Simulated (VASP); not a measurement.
# AlGa (Fm-3m) in VASP: notebook, part 2 of 2

VASP 6.6.1. The steps go on from the part before.

**3. Single point, PBE**

This run uses another cell than the first one, of 16.94 Å³/atom.

Input file INCAR:

```
SYSTEM = AlGa
PREC = Accurate ; ENCUT = 500
EDIFF = 1E-6 ; ISMEAR = 0
SIGMA = 0.1 ; LREAL = .False.
LASPH = .True. ; NELM = 120
ALGO = Normal ; ISIF = 2
LWAVE = .False. ; LCHARG = .False.
GGA = PE ; NBANDS = 15
GGA_COMPAT = .False.
```

Input file KPOINTS:

```
regular mesh
0
Gamma
  6 6 6
  0 0 0
```

Input file POSCAR:

```
AlGa
1.0
    0.0000000000      2.5683890900      2.5683890900
    2.5683890900      0.0000000000      2.5683890900
    2.5683890900      2.5683890900      0.0000000000
Al Ga
1 1
Direct
    0.5000000000      0.5000000000      0.5000000000
    0.0000000000      0.0000000000      0.0000000000
```

Potentials or basis: VASP PAW PBE potentials, release 64 (Al, Ga_d).

The run is started by

```console
$ cat potpaw_PBE.64/Al/POTCAR potpaw_PBE.64/Ga_d/POTCAR > POTCAR
$ mpirun -np 1 vasp_std > vasp.out
```

OUTCAR:

```text
SYSTEM = AlGa
   PREC = Accurate
   ENCUT = 500
   EDIFF = 1E-6
   ISMEAR = 0
   LREAL = .False.
   LASPH = .True.
   NELM = 120
   ISIF = 2
   GGA = PE

 ion  position               nearest neighbor table
   1  0.500  0.500  0.500-   2 2.57   2 2.57   2 2.57   2 2.57   2 2.57   2 2.57
   2  0.000  0.000  0.000-   1 2.57   1 2.57   1 2.57   1 2.57   1 2.57   1 2.57

  LATTYP: Found a face centered cubic cell.
 ALAT       =     5.1367781800

  Lattice vectors:

 A1 = (   0.0000000000,   2.5683890900,   2.5683890900)
 A2 = (   2.5683890900,   0.0000000000,   2.5683890900)
 A3 = (   2.5683890900,   2.5683890900,   0.0000000000)

Analysis of symmetry for initial positions (statically):
=====================================================================
 Subroutine PRICEL returns:
 Original cell was already a primitive cell.

 Routine SETGRP: Setting up the symmetry group for a
 face centered cubic supercell.

 Subroutine GETGRP returns: Found 48 space group operations
 (whereof 48 operations were pure point group operations)
 out of a pool of 48 trial point group operations.

The static configuration has the point symmetry O_h .

Analysis of symmetry for dynamics (positions and initial velocities):
=====================================================================
 Subroutine PRICEL returns:
 Original cell was already a primitive cell.

 Routine SETGRP: Setting up the symmetry group for a
 face centered cubic supercell.

 Subroutine GETGRP returns: Found 48 space group operations
 (whereof 48 operations were pure point group operations)
 out of a pool of 48 trial point group operations.

The dynamic configuration has the point symmetry O_h .

 Subroutine INISYM returns: Found 48 space group operations
 (whereof 48 operations are pure point group operations),
 and found     1 'primitive' translations

----------------------------------------------------------------------------------------

                                     Primitive cell

  volume of cell :      33.8854

  direct lattice vectors                    reciprocal lattice vectors
[... 109 lines left out ...]
 non-spin polarized calculation
 Gauss-broadening in eV      SIGMA  =   0.10
  energy-cutoff  :      500.00
  volume of cell :       33.89
 maximum number of plane-waves:       881
 NGX is ok and might be reduce to    28

 number of electron      16.0000003 magnetization

 Free energy of the ion-electron system (eV)
  ---------------------------------------------------
  ext. energy  EPLUGINS =         0.00000000
  ---------------------------------------------------
  free energy    TOTEN  =        -6.08171378 eV

  energy without entropy =       -6.07666508  energy(sigma->0) =       -6.07918943

 E-fermi :   6.6967     XC(G=0): -10.7624

 val. band max:        6.6269270384   @ k =   0.3333   0.3333   0.0000
 cond. band min:       6.8286373667   @ k =   0.5000   0.1667   0.0000
 fundamental gap:      0.2017103283
 Fermi energy:         6.6966961159

 k-point     1 :       0.0000    0.0000    0.0000
  band No.  band energies     occupation
      1      -8.0764      2.00000
      2      -8.0764      2.00000
      3      -8.0360      2.00000
      4      -8.0360      2.00000
      5      -8.0360      2.00000
      6      -4.4444      2.00000
      7      10.0141      0.00000
      8      10.0141      0.00000
      9      10.0141      0.00000
     10      13.8533      0.00000
     11      13.8533      0.00000
     12      13.8533      0.00000
     13      14.4677      0.00000
     14      16.8285      0.00000
[... 257 lines left out ...]
      2      -8.0612      2.00000
      3      -8.0490      2.00000
      4      -7.9935      2.00000
      5      -7.9637      2.00000
      6       1.0248      2.00000
      7       2.5364      2.00000
      8       3.5376      2.00000
      9       4.2890      2.00000
     10      10.6068      0.00000
     11      12.6361      0.00000
     12      15.6877      0.00000
     13      17.8057      0.00000
     14      21.9760      0.00000
     15      23.2863      0.00000

------------------------ aborting loop because EDIFF is reached ----------------------------------------

  FORCE on cell =-STRESS in cart. coord.  units (eV):
  Direction    XX          YY          ZZ          XY          YZ          ZX
  --------------------------------------------------------------------------------------
  -------------------------------------------------------------------------------------
  Total        2.2257389      2.2257389      2.2257389      0.0000000      0.0000000     -0.0000000
  in kB      105.2379427    105.2379427    105.2379427      0.0000000      0.0000000     -0.0000000
  external PRESSURE =     105.2379427 kB  Pullay stress =       0.0000000 kB

 VOLUME and BASIS-vectors are now :
 -----------------------------------------------------------------------------
  energy-cutoff  :      500.00
  volume of cell :       33.89
      direct lattice vectors                 reciprocal lattice vectors
     0.000000000  2.568389090  2.568389090    -0.194674554  0.194674554  0.194674554
     2.568389090  0.000000000  2.568389090     0.194674554 -0.194674554  0.194674554
     2.568389090  2.568389090  0.000000000     0.194674554  0.194674554 -0.194674554

 POSITION                                       TOTAL-FORCE (eV/Angst)
 -----------------------------------------------------------------------------------
      2.56839      2.56839      2.56839         0.000000      0.000000     -0.000000
      0.00000      0.00000      0.00000         0.000000      0.000000      0.000000
 -----------------------------------------------------------------------------------
    total drift:                               -0.000000     -0.000000      0.000000

  FREE ENERGIE OF THE ION-ELECTRON SYSTEM (eV)
  ---------------------------------------------------
  free  energy   TOTEN  =        -6.0817137849 eV

  energy  without entropy=       -6.0766650817  energy(sigma->0) =       -6.07918943
```

OSZICAR:

```text
N       E                     dE             d eps       ncg     rms          rms(c)
DAV:   1     0.526606591476E+02    0.52661E+02   -0.74798E+03   520   0.153E+03
DAV:   2    -0.283601068427E+01   -0.55497E+02   -0.51978E+02   529   0.256E+02
DAV:   3    -0.608535236262E+01   -0.32493E+01   -0.32405E+01   606   0.481E+01
DAV:   4    -0.612869054067E+01   -0.43338E-01   -0.43332E-01   579   0.578E+00
DAV:   5    -0.612991719622E+01   -0.12267E-02   -0.12266E-02   646   0.900E-01    0.182E+00
DAV:   6    -0.608985053575E+01    0.40067E-01   -0.83664E-02   620   0.531E+00    0.962E-01
DAV:   7    -0.608262904539E+01    0.72215E-02   -0.11935E-02   705   0.145E+00    0.253E-01
DAV:   8    -0.608169571271E+01    0.93333E-03   -0.16322E-03   613   0.488E-01    0.827E-02
DAV:   9    -0.608171310168E+01   -0.17389E-04   -0.55377E-05   619   0.590E-02    0.147E-02
DAV:  10    -0.608171378486E+01   -0.68319E-06   -0.11378E-06   547   0.822E-03
   1 F= -.60817138E+01 E0= -.60791894E+01  d E =-.504870E-02
```

Run time: 8.6 s. Hardware: 1 thread of Intel Xeon 8481C, shared host; peak memory 0.15 GiB.

Results:

```yaml
Free_energy: -6.0817 eV
Pressure: 10.5 GPa
Band_gap_on_the_k_mesh: zero (bands 8 and 9 overlap by 5.73 eV)
```

Caveat: the cell stands under pressure.

**4. Single point, PBE**

Input file INCAR:

```
  PREC = Accurate
  ENCUT = 500
  EDIFF = 1E-6
  ISMEAR = 0
  SIGMA = 0.1
  LREAL = False
  LASPH = True
  NELM = 120
  ALGO = Normal
  ISIF = 2
  LWAVE = False
  LCHARG = False
  GGA = PE
  NBANDS = 15
  GGA_COMPAT = False
```

Input file KPOINTS:

```
regular mesh
0
Gamma
  6 6 6
```

Input file POSCAR:

```
AlGa
1.0
    0.0000000000      2.6900438710      2.6900438710
    2.6900438710      0.0000000000      2.6900438710
    2.6900438710      2.6900438710      0.0000000000
Al Ga
1 1
Direct
    0.5000000000      0.5000000000      0.5000000000
    0.0000000000      0.0000000000      0.0000000000
```

The run is started by

```console
$ cat potpaw_PBE.64/Al/POTCAR potpaw_PBE.64/Ga_d/POTCAR > POTCAR
$ mpirun -np 1 vasp_std > vasp.out
```

Wall time 8.3 s (1 thread of Intel Xeon (Emerald Rapids), shared host); peak memory 0.15 GiB.

It converged, with:

```
Free energy            : -6.2334 eV
Pressure               : 0.0 GPa
Band gap on the k mesh : zero (bands 8 and 9 overlap by 4.94 eV)
```

Levels at points of the mesh, in eV from the Fermi level:
```csv
k point,band 4,band 5,band 6,band 7,band 8,band 9,band 10,band 11,band 12,band 13
"(0.00, 0.00, 0.00)",-14.66,-14.66,-10.25,2.86,2.86,2.86,5.71,6.88,6.88,6.88
"(0.50, 0.00, 0.00)",-14.62,-14.62,-6.82,-5.98,2.72,2.72,3.76,3.76,5.50,5.87
"(0.50, 0.50, 0.00)",-14.61,-14.61,-5.91,-4.19,-0.59,-0.59,-0.53,3.19,12.91,12.91
```

**5. Summary**

| task | cell | k mesh | gap on the mesh (eV) | pressure (GPa) |
| --- | --- | --- | --- | --- |
| relaxation of cell and atoms | relaxed from a = 3.804 Å, angles 60.0°, 2 atoms | 18 × 18 × 18 | none | 0.0 |
| single point | a = 3.632 Å, angles 60.0°, 2 atoms | 6 × 6 × 6 | none | 10.5 |
| single point | a = 3.804 Å, angles 60.0°, 2 atoms | 6 × 6 × 6 | none | 0.0 |

Alike in all rows: level PBE; potentials or basis VASP PAW PBE potentials, release 64 (Al, Ga_d); no spin polarisation; cutoff (eV) 500; smearing gaussian 0.1 eV.

Caveats: the cell stands under pressure (at least some runs).

Absolute energies hang on the potentials; compare differences alone.

The gap in the log of VASP goes by the Fermi energy; the results here count the filled bands.